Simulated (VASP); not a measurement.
Write the native input for VASP 6.6.1 that does the following.

* Task: single point
* Functional: PBE
* Potentials or basis: VASP PAW PBE potentials, release 64 (Ni, Nb_sv, Zr_sv)
* Cutoff: 400 eV
* k mesh: 1 × 1 × 1, shifted
* Occupations: fermi-dirac, width 0.262 eV
* Spin: no spin polarisation
* Dipole correction: no
* Further INCAR settings: LREAL = Auto; ALGO = Normal; EDIFF = 1e-06; NBANDS = 128; ISYM = -1

The structure of Zr3Nb6Ni11 lies in POSCAR:

```
Zr3Nb6Ni11
1.0
    6.8173460000     -0.1384310000     -0.2966090000
   -0.1384310000      6.6843640000     -0.0322140000
   -0.2966090000     -0.0322140000      6.7019700000
Ni Nb Zr
11 6 3
Direct
    0.7276248061      0.9341721004      0.1966079356
    0.4704928322      0.3707108476      0.5903784242
    0.5415658100      0.2044625746      0.8884576999
    0.8220690116      0.1874030288      0.5655374567
    0.6237908800      0.6588297083     -0.0075560575
    0.7980144242      0.9610760264      0.8809231261
    0.7508197482      0.5771590633      0.3662238859
    0.4992303715      0.7300049566      0.6879894421
    0.5269148055      0.0399662368      0.5574138866
    0.1138158527      0.4213755868      0.4160042494
    0.3993288036      0.7408700998      0.3064176513
    0.8333493615      0.5224575371      0.7182270837
    0.8735274682      0.3458919194      0.1168502203
    0.4494498874      0.9327689989      0.0442577484
    0.9827748313      0.7312475740      0.1154608674
    0.2536762640      0.5202519465      0.9867362968
    0.4650249948      0.2458327980      0.2136968468
    0.1972357863      0.7457125276      0.6217305199
    0.1185862401      0.1082209886      0.2280520469
    0.1515897791      0.1645859478      0.7514949880
```

One way to write it, as run:

INCAR

```
SYSTEM = Zr3Nb6Ni11
  PREC = Accurate
  ENCUT = 400
  EDIFF = 1E-6
  ISMEAR = -1
  SIGMA = 0.262
  LREAL = Auto
  LASPH = .TRUE.
  NELM = 120
  ALGO = Normal
  ISIF = 2
  LWAVE = .FALSE.
  LCHARG = .FALSE.
  GGA = PE
  ISYM = -1
  NBANDS = 128
  GGA_COMPAT = .FALSE.
```

KPOINTS

```
explicit points
1
Reciprocal
  0.25000000   0.25000000   0.25000000 1
```

Potentials or basis: VASP PAW PBE potentials, release 64 (Ni, Nb_sv, Zr_sv).

Command:

```console
$ cat potpaw_PBE.64/Ni/POTCAR potpaw_PBE.64/Nb_sv/POTCAR potpaw_PBE.64/Zr_sv/POTCAR > POTCAR
$ mpirun -np 1 vasp_std > vasp.out
```

Results of the run:

| Quantity | Value |
| --- | --- |
| Pressure | 12.9 GPa |
| Largest force | 7.236 eV/Å |

Caveat: the atoms stand as in a frame of molecular dynamics; so wide a smearing shifts energies and pressures.

It took 6.3 min on 1 thread of Intel Xeon 8259CL, on a shared host, peak memory 0.34 GiB.
